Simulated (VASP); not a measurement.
**Zn4O7 (a cell with a defect): single point with PBE**

System: Zn4O7 (a cell with a defect).

```
Zn O
1.0
     4.94893    0.00000    0.00000
     0.00000    4.94893    0.00000
     0.00000    0.00000    4.94893
Zn O
4 7
Direct
  0.00000 0.50000 0.50000
  0.50000 0.50000 0.00000
  0.50000 0.00000 0.50000
  0.00000 0.00000 0.00000
  0.08716 0.91284 0.41284
  0.91284 0.41284 0.08716
  0.58716 0.58716 0.58716
  0.41284 0.41284 0.41284
  0.08716 0.58716 0.91284
  0.91284 0.08716 0.58716
  0.54475 0.92432 0.07568
```

This cell differs from its parent crystal: atoms taken out, atom 11 moved 0.125 of the way to it and -0.125 Å across, host rigid.

- Program: VASP 6.6.1
- Task: single point
- Functional: PBE
- Potentials or basis: VASP PAW PBE potentials, release 64 (Zn, O)
- Cutoff: 520 eV
- k mesh: 4 × 4 × 4
- Occupations: gaussian, width 0.05 eV
- Spin: no spin polarisation

| Quantity | Value |
| --- | --- |
| Pressure | -4.5 GPa |
| Largest force | 1.309 eV/Å |
| Band gap on the k mesh | 1.49 eV |

Forces in eV/Å, atoms in the order of the input:
```
Zn  -0.061  0.098 -0.077
Zn   0.303  1.203  0.419
Zn   0.300 -0.416 -1.195
Zn  -0.947 -0.412  0.420
O    0.184  0.071 -0.006
O   -0.111 -0.431 -0.071
O   -0.037 -0.008  0.366
O   -0.126 -0.525  0.094
O    0.325 -0.089 -0.156
O   -0.086  0.128  0.593
O    0.257  0.382 -0.387
```

Stress tensor (GPa, compression positive):
```
-4.67  1.89 -1.97
 1.89 -4.40  1.71
-1.97  1.71 -4.33
```

Levels at points of the mesh, in eV from the valence-band top:
```csv
k point,band 43,band 44,band 45,band 46,band 47,band 48
"(0.00, 0.00, 0.00)",-0.24,-0.04,-0.02,1.49,3.30,3.35
"(0.50, 0.00, 0.00)",-0.81,-0.45,-0.02,2.03,2.81,3.35
"(0.00, 0.50, 0.00)",-0.88,-0.41,-0.01,2.05,2.83,3.32
"(0.00, 0.00, 0.50)",-0.86,-0.42,0.00,2.04,2.80,3.33
"(0.50, 0.50, 0.00)",-1.00,-0.54,-0.47,2.64,2.88,3.05
"(0.00, 0.50, 0.50)",-0.96,-0.56,-0.43,2.63,2.96,3.00
"(0.50, 0.00, 0.50)",-0.99,-0.59,-0.44,2.64,2.99,3.00
"(0.50, 0.50, 0.50)",-0.91,-0.84,-0.63,3.30,3.43,3.48
```

Run time: 6.5 min on 1 thread of Oxide Virtual Turin-like Processor, with other jobs on the host, peak memory 0.3 GiB.

Caveat: the cell differs from its parent crystal (atoms taken out, atom 11 moved 0.125 of the way to it and -0.125 Å across, host rigid).
